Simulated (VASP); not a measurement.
# V4O in VASP: notebook

Runs on V4O. Level: PBE. Tasks: single point.

Program: VASP 6.6.1. These are calculated values, not measurements. Logs are shortened: lines on timing, memory, paths and dates and some standing lists are left out, and cuts for length are marked.

## 1. The cell of the first run

The cell holds a slab with vacuum, 5 atoms: a = 2.997 Å, b = 2.997 Å, c = 21.333 Å, α = 90.00°, β = 90.00°, γ = 90.00°.

## 2. Single point, PBE

File INCAR:

```
ALGO = Normal
DIPOL = 0.5 0.5 0.333
EDIFF = 1E-6
ENCUT = 520
GGA = PE
IDIPOL = 3
ISIF = 2
ISMEAR = 0
LASPH = T
LCHARG = F
LDIPOL = T
LREAL = F
LWAVE = F
NBANDS = 37
NELM = 100
PREC = Accurate
SIGMA = 0.1
```

File KPOINTS:

```
k-points
0
Gamma
  9 9 1
```

File POSCAR:

```
V4O
1.0
    2.9971751491      0.0000000000      0.0000000000
    0.0000000000      2.9971751491      0.0000000000
    0.0000000000      0.0000000000     21.3333819395
V O
4 1
Direct
    0.5000000000      0.5000000000      0.1874995728
    0.0000000000      0.0000000000      0.2577457053
    0.5000000000      0.5000000000      0.3267158760
    0.0000000000      0.0000000000      0.3906263884
    0.0000000000      0.0000000000      0.5007823874
```

Potentials or basis: VASP PAW PBE potentials, release 64 (V_sv, O).

Command:

```bash
> cat potpaw_PBE.64/V_sv/POTCAR potpaw_PBE.64/O/POTCAR > POTCAR
> mpirun -np 1 vasp_std > vasp.out
```

OUTCAR:

```text
EDIFF = 1E-6
   ENCUT = 520
   GGA = PE
   ISIF = 2
   ISMEAR = 0
   LASPH = T
   LREAL = F
   NELM = 100
   PREC = Accurate

 ion  position               nearest neighbor table
   1  0.500  0.500  0.187-   2 2.60   2 2.60   2 2.60   2 2.60
   2  0.000  0.000  0.258-   3 2.58   3 2.58   3 2.58   3 2.58   1 2.60   1 2.60   1 2.60   1 2.60
                             4 2.83
   3  0.500  0.500  0.327-   4 2.52   4 2.52   4 2.52   4 2.52   2 2.58   2 2.58   2 2.58   2 2.58

   4  0.000  0.000  0.391-   5 2.35   3 2.52   3 2.52   3 2.52   3 2.52   2 2.83
   5  0.000  0.000  0.501-   4 2.35

  LATTYP: Found a simple tetragonal cell.
 ALAT       =     2.9971751491
 C/A-ratio  =     7.1178295823

  Lattice vectors:

 A1 = (   2.9971751491,   0.0000000000,   0.0000000000)
 A2 = (   0.0000000000,   2.9971751491,   0.0000000000)
 A3 = (   0.0000000000,   0.0000000000,  21.3333819395)

Analysis of symmetry for initial positions (statically):
=====================================================================
 Subroutine PRICEL returns:
 Original cell was already a primitive cell.

 Routine SETGRP: Setting up the symmetry group for a
 simple tetragonal supercell.

 Subroutine GETGRP returns: Found  8 space group operations
 (whereof  8 operations were pure point group operations)
 out of a pool of 16 trial point group operations.

The static configuration has the point symmetry C_4v.

Analysis of symmetry for dynamics (positions and initial velocities):
=====================================================================
 Subroutine PRICEL returns:
 Original cell was already a primitive cell.

 Routine SETGRP: Setting up the symmetry group for a
 simple tetragonal supercell.

 Subroutine GETGRP returns: Found  8 space group operations
 (whereof  8 operations were pure point group operations)
 out of a pool of 16 trial point group operations.

The dynamic configuration has the point symmetry C_4v.

 Subroutine INISYM returns: Found  8 space group operations
 (whereof  8 operations are pure point group operations),
 and found     1 'primitive' translations

----------------------------------------------------------------------------------------

                                     Primitive cell

  volume of cell :     191.6390

  direct lattice vectors                    reciprocal lattice vectors
     2.997175149  0.000000000  0.000000000     0.333647501  0.000000000  0.000000000
     0.000000000  2.997175149  0.000000000     0.000000000  0.333647501  0.000000000
     0.000000000  0.000000000 21.333381940     0.000000000  0.000000000  0.046874893

  length of vectors
     2.997175149  2.997175149 21.333381940     0.333647501  0.333647501  0.046874893

  position of ions in fractional coordinates (direct lattice)
     0.500000000  0.500000000  0.187499573
     0.000000000  0.000000000  0.257745705
     0.500000000  0.500000000  0.326715876
     0.000000000  0.000000000  0.390626388
     0.000000000  0.000000000  0.500782387

  ion indices of the primitive-cell ions
   primitive index   ion index
                 1           1
                 2           2
                 3           3
                 4           4
                 5           5

----------------------------------------------------------------------------------------

 KPOINTS: k-points

Automatic generation of k-mesh.
 Grid dimensions read from file:
 generate k-points for:    9    9    1

 Generating k-lattice:

  Cartesian coordinates                     Fractional coordinates (reciprocal lattice)
     0.037071945  0.000000000  0.000000000     0.111111111  0.000000000  0.000000000
     0.000000000  0.037071945  0.000000000     0.000000000  0.111111111  0.000000000
     0.000000000  0.000000000  0.046874893     0.000000000  0.000000000  1.000000000

  Length of vectors
     0.037071945  0.037071945  0.046874893

  Shift w.r.t. Gamma in fractional coordinates (k-lattice)
     0.000000000  0.000000000  0.000000000

 Subroutine IBZKPT returns following result:
 ===========================================

 Found     15 irreducible k-points:

 Following reciprocal coordinates:
            Coordinates               Weight
  0.000000  0.000000  0.000000      1.000000
  0.111111  0.000000  0.000000      4.000000
  0.222222  0.000000  0.000000      4.000000
  0.333333  0.000000  0.000000      4.000000
  0.444444  0.000000  0.000000      4.000000
  0.111111  0.111111  0.000000      4.000000
  0.222222  0.111111  0.000000      8.000000
  0.333333  0.111111  0.000000      8.000000
  0.444444  0.111111  0.000000      8.000000
  0.222222  0.222222  0.000000      4.000000
  0.333333  0.222222  0.000000      8.000000
  0.444444  0.222222  0.000000      8.000000
  0.333333  0.333333  0.000000      4.000000
  0.444444  0.333333  0.000000      8.000000
  0.444444  0.444444  0.000000      4.000000
   k-points           NKPTS =     15   k-points in BZ     NKDIM =     15   number of bands    NBANDS=     37
   number of dos      NEDOS =    301   number of ions     NIONS =      5
   total plane-waves  NPLWV =  92160
   dimension x,y,z NGX =    24 NGY =   24 NGZ =  160
   dimension x,y,z NGXF=    48 NGYF=   48 NGZF=  320
   ions per type =               4   1
   NGX,Y,Z   is equivalent  to a cutoff of  13.31, 13.31, 12.47 a.u.
   NGXF,Y,Z  is equivalent  to a cutoff of  26.62, 26.62, 24.94 a.u.
 SYSTEM =  unknown system
   PREC   = accura    normal or accurate (medium, high low for compatibility)
   ISTART =      0    job   : 0-new  1-cont  2-samecut
   ICHARG =      2    charge: 1-file 2-atom 10-const
   ISPIN  =      1    spin polarized calculation?
   LNONCOLLINEAR =      F non collinear calculations
   LSORBIT =      F    spin-orbit coupling
   LASPH  =      T    aspherical Exc in radial PAW
   ENCUT  =  520.0 eV  38.22 Ry    6.18 a.u.   5.57  5.57 39.67*2*pi/ulx,y,z
   NELM   =    100;   NELMIN=  2; NELMDL= -5     # of ELM steps
   EDIFF  = 0.1E-05   stopping-criterion for ELM
   LREAL  =      F    real-space projection
   EDIFFG = 0.1E-04   stopping-criterion for IOM
   NSW    =      0    number of steps for IOM
   IBRION =     -1    ionic relax: 0-MD 1-quasi-New 2-CG
   NFREE  =      0    steps in history (QN), initial steepest desc. (CG)
   ISIF   =      2    stress and relaxation
   ISYM   =      2    0-nonsym 1-usesym 2-fastsym
   POTIM  = 0.5000    time-step for ionic-motion
   TEBEG  =    0.0;   TEEND  =   0.0 temperature during run
   PSTRESS=    0.0 pullay stress
   NELECT =      58.0000    total number of electrons
   NUPDOWN=      -1.0000    fix difference up-down
   EMIN   =  10.00;   EMAX   =-10.00  energy-range for DOS
   EFERMI =   0.00;   METHOD = LEGACY
   ISMEAR =     0;   SIGMA  =   0.10  broadening in eV -4-tet -1-fermi 0-gaus
   EFERMI_NEDOS =   21; number of points for ismear=-14 and -15
   IALGO  =     38    algorithm
   IMIX   =      4    mixing-type and parameters
     AMIX     =   0.40;   BMIX     =  1.00
     AMIX_MAG =   1.60;   BMIX_MAG =  1.00
  volume/ion in A,a.u.               =      38.33       258.65
  Fermi-wavevector in a.u.,A,eV,Ry     =   1.099148  2.077089 16.437557  1.208126
  Thomas-Fermi vector in A             =   2.235538
   LORBIT       =      0    0 simple, 1 ext, 2 COOP (PROOUT), +10 PAW based schemes
   GGA     = PE    functional components
   LHFCALC =     F    Hartree Fock is set to
   AEXX    =    0.0000 exact exchange contribution
   IVDW    =     0    specifies the selected vdW correction
   LEPSILON=     F    determine dielectric tensor
   LRPA    =     F    only Hartree local field effects (RPA)
 non-spin polarized calculation
 Gauss-broadening in eV      SIGMA  =   0.10
  energy-cutoff  :      520.00
  volume of cell :      191.64
 maximum number of plane-waves:      5215
 NGX is ok and might be reduce to    24
   NGX = 11   NGY = 11   NGZ = 79

 dipolmoment           0.000000      0.000000     -0.244741 electrons x Angstroem

 number of electron      57.9999986 magnetization

 dipolmoment           0.000000      0.000000      0.275319 electrons x Angstroem

 Free energy of the ion-electron system (eV)
  ---------------------------------------------------
  ext. energy  EPLUGINS =         0.00000000
  ---------------------------------------------------
  free energy    TOTEN  =       -37.00638172 eV

  energy without entropy =      -36.96145134  energy(sigma->0) =      -36.98391653

 E-fermi :  -1.5303     XC(G=0):  -5.2998

 val. band max:       -1.5435559363   @ k =   0.2222   0.1111   0.0000
 cond. band min:      -1.5241487681   @ k =   0.1111   0.1111   0.0000
 fundamental gap:      0.0194071682
 Fermi energy:        -1.5302526527

 k-point     1 :       0.0000    0.0000    0.0000
  band No.  band energies     occupation
      1     -65.8537      2.00000
      2     -65.7200      2.00000
      3     -65.3577      2.00000
      4     -65.0530      2.00000
      5     -39.7456      2.00000
      6     -39.6488      2.00000
[... 29 lines left out ...]
     36      -0.2667      0.00000
     37       0.2750      0.00000

 k-point     2 :       0.1111    0.0000    0.0000
  band No.  band energies     occupation
      1     -65.8503      2.00000
      2     -65.7157      2.00000
      3     -65.3551      2.00000
      4     -65.0563      2.00000
      5     -39.7519      2.00000
      6     -39.6728      2.00000
[... 29 lines left out ...]
     36       0.0399      0.00000
     37       0.3574      0.00000

 k-point     3 :       0.2222    0.0000    0.0000
  band No.  band energies     occupation
      1     -65.8418      2.00000
      2     -65.7046      2.00000
      3     -65.3479      2.00000
      4     -65.0652      2.00000
      5     -39.7700      2.00000
      6     -39.7348      2.00000
[... 29 lines left out ...]
     36       0.2266      0.00000
     37       0.3033      0.00000
[... 401 lines left out ...]
 k-point    14 :       0.4444    0.3333    0.0000
  band No.  band energies     occupation
      1     -65.8140      2.00000
      2     -65.6716      2.00000
      3     -65.3199      2.00000
      4     -65.0733      2.00000
      5     -39.8249      2.00000
      6     -39.8070      2.00000
[... 29 lines left out ...]
     36       0.6817      0.00000
     37       0.8241      0.00000

 k-point    15 :       0.4444    0.4444    0.0000
  band No.  band energies     occupation
      1     -65.8106      2.00000
      2     -65.6681      2.00000
      3     -65.3163      2.00000
      4     -65.0700      2.00000
      5     -39.8423      2.00000
      6     -39.8385      2.00000
[... 29 lines left out ...]
     36       0.7902      0.00000
     37       0.8995      0.00000

------------------------ aborting loop because EDIFF is reached ----------------------------------------

 vacuum level on the upper side and lower side of the slab       (xc-potential included)         2.493        -2.935

  FORCE on cell =-STRESS in cart. coord.  units (eV):
  Direction    XX          YY          ZZ          XY          YZ          ZX
  --------------------------------------------------------------------------------------
  -------------------------------------------------------------------------------------
  Total       -3.6054887     -3.6054887     -8.4586333      0.0000000      0.0000000      0.0000000
  in kB      -30.1432981    -30.1432981    -70.7174884      0.0000000      0.0000000      0.0000000
  external PRESSURE =     -43.6680282 kB  Pullay stress =       0.0000000 kB

 VOLUME and BASIS-vectors are now :
 -----------------------------------------------------------------------------
  energy-cutoff  :      520.00
  volume of cell :      191.64
      direct lattice vectors                 reciprocal lattice vectors
     2.997175149  0.000000000  0.000000000     0.333647501  0.000000000  0.000000000
     0.000000000  2.997175149  0.000000000     0.000000000  0.333647501  0.000000000
     0.000000000  0.000000000 21.333381940     0.000000000  0.000000000  0.046874893

 POSITION                                       TOTAL-FORCE (eV/Angst)
 -----------------------------------------------------------------------------------
      1.49859      1.49859      4.00000        -0.000000     -0.000000      0.667047
      0.00000      0.00000      5.49859        -0.000000     -0.000000     -0.855454
      1.49859      1.49859      6.96995        -0.000000      0.000000     -0.884585
      0.00000      0.00000      8.33338         0.000000      0.000000      4.985777
      0.00000      0.00000     10.68338        -0.000000     -0.000000     -3.912786
 -----------------------------------------------------------------------------------
    total drift:                                0.000000      0.000000     -0.000641

  FREE ENERGIE OF THE ION-ELECTRON SYSTEM (eV)
  ---------------------------------------------------
  free  energy   TOTEN  =       -37.0063817203 eV

  energy  without entropy=      -36.9614513433  energy(sigma->0) =      -36.98391653

 vacuum level on the upper side and lower side of the slab         7.735         2.182
```

It took 86 s on 1 thread of Intel Xeon 6975P-C (Granite Rapids), shared host; peak memory 0.32 GiB.

Results:

```
Free energy            : -37.0064 eV
Largest force          : 4.986 eV/Å
Band gap on the k mesh : zero (band 29 reaches -1.36 eV, above the bottom of band 30 at -2.07 eV)
```

Forces on the atoms (eV/Å):
```
V    0.000  0.000  0.667
V    0.000  0.000 -0.855
V    0.000  0.000 -0.885
V    0.000  0.000  4.986
O    0.000  0.000 -3.913
```

Caveat: the run has no spin polarisation.

[end of part 1 of 2]
